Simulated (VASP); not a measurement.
Write the native input for VASP 6.6.1 that does the following.

| Item | Value |
| --- | --- |
| Task | single point |
| Functional | PBE |
| Potentials or basis | VASP PAW PBE potentials, release 64 (Cr_pv) |
| Cutoff | 500 eV |
| k mesh | 12 × 12 × 12 |
| Occupations | fermi-dirac, width 0.1 eV |
| Spin | no spin polarisation |
| Dipole correction | no |
| Further INCAR settings | ALGO = Normal; EDIFF = 1e-06; NBANDS = 12 |

The structure of Cr lies in POSCAR:

```
Cr
1.0
   -1.4243177237      1.4243177237      1.4243177237
    1.4243177237     -1.4243177237      1.4243177237
    1.4243177237      1.4243177237     -1.4243177237
Cr
1
Direct
    0.0000000000      0.0000000000      0.0000000000
```

The input as run:

INCAR

```
PREC = Accurate
ENCUT = 500
EDIFF = 1E-6
ISMEAR = -1
SIGMA = 0.1
LREAL = F
LASPH = T
NELM = 120
ALGO = Normal
ISIF = 2
LWAVE = F
LCHARG = T
GGA = PE
LELF = T
LVHAR = T
NBANDS = 12
GGA_COMPAT = F
```

KPOINTS

```
regular mesh
0
Gamma
  12 12 12
```

Potentials or basis: VASP PAW PBE potentials, release 64 (Cr_pv).

Command:

```sh
$ cat potpaw_PBE.64/Cr_pv/POTCAR > POTCAR
$ mpirun -np 1 vasp_std > vasp.out
```

It gave:

```json
{
  "Pressure": "-0.9 GPa",
  "Band gap on the k mesh": "zero (band 6 reaches 13.42 eV, above the bottom of band 7 at 10.07 eV)"
}
```

Caveat: the run has no spin polarisation.

Wall time 5 s on 1 thread of Intel(R) Xeon(R) 6975P-C (Granite Rapids) (shared host), peak memory 0.12 GiB.
